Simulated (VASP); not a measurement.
Here is a VASP 6.6.1 calculation.

File INCAR:

```
ALGO     = Normal         # electronic algorithm
EDIFF    = 1E-6           # SCF threshold, eV
ENCUT    = 600            # plane-wave cutoff, eV
GGA      = PE             # functional
GGA_COMPAT= False        
ISIF     = 2              # what is computed and relaxed
ISMEAR   = 0              # smearing method
ISPIN    = 2              # spin polarisation
LASPH    = True           # aspherical terms in the spheres
LCHARG   = False          # write CHGCAR
LORBIT   = 11             # projections on sites
LREAL    = False          # projectors in reciprocal space
LWAVE    = False          # write WAVECAR
MAGMOM   = 0 1            # initial moments
NBANDS   = 16             # bands
NELM     = 200            # most SCF steps
PREC     = Accurate       # precision mode
SIGMA    = 0.1            # smearing width, eV
```

The input KPOINTS:

```
k-points
0
Gamma
  6 6 6
```

Contents of POSCAR:

```
BO
1.0
    2.6256498100      0.0000000000      0.0000000000
    0.0000000000      2.6256498100      0.0000000000
    0.0000000000      0.0000000000      2.6256498100
B O
1 1
Direct
    0.0000000000      0.0000000000      0.0000000000
    0.5000000000      0.5000000000      0.5000000000
```

Potentials or basis: VASP PAW PBE potentials, release 64 (B, O).

Run with:

```sh
$ cat potpaw_PBE.64/B/POTCAR potpaw_PBE.64/O/POTCAR > POTCAR
$ mpirun -np 1 vasp_std > vasp.out
```

Question: Predict the pressure.

Answer: -25.9 GPa.

Question: What does it give for the net moment?

Answer: 0.00 μB per cell.

Caveat: the k points lie up to 0.40 Å⁻¹ apart.

Cost: the PBE single point behind this (2 atoms in its input) took 9.2 s on one MPI rank of Intel Xeon 8481C. The host was shared, so the time is rough.
